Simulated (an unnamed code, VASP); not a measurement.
## Ag in VASP and in the unnamed code

```
CELL_PARAMETERS angstrom
0.00000 1.99966 1.99966
1.99966 0.00000 1.99966
1.99966 1.99966 0.00000
ATOMIC_POSITIONS crystal
Ag 0.00000 0.00000 0.00000
```

Alike in both runs: task single point; functional LDA; k mesh 7 × 7 × 7; occupations fermi-dirac, width 0.1 eV; no spin polarisation.

```csv
,VASP,unnamed code
version,VASP 6.6.1,unnamed code
potentials or method,"VASP PAW LDA potentials, release 64 (Ag), cutoff 520 eV","plane waves (420 eV) with PAW, scalar-relativistic"
valence electrons in the cell,11,19
```

|  | VASP | unnamed code | unnamed code less VASP |
| --- | --- | --- | --- |
| pressure (GPa) | 0.0 | -0.2 | -0.14 |

LDA's correlation is that of Perdew and Zunger in VASP and of Perdew and Wang (1992) in the unnamed code. VASP's potentials hold 11 valence electrons a cell and the unnamed code's 19, so a difference there can come from the potentials and not from the codes.

The k mesh is coarse, so the values compare programs but aren't converged.

Time and hardware:

- unnamed code: 0.35 s of wall time on 2 threads of an Intel Xeon 6975P-C (Granite Rapids), started by `dft run input.yaml --threads 2 --pin off --max-ram 5120MiB --backend cpu --events-out ev --progress --plain --runs-dir out`.

Each run was timed once on a host shared with other jobs, which can slow it. A time includes anything else that the run computed. The unnamed code was a development build.
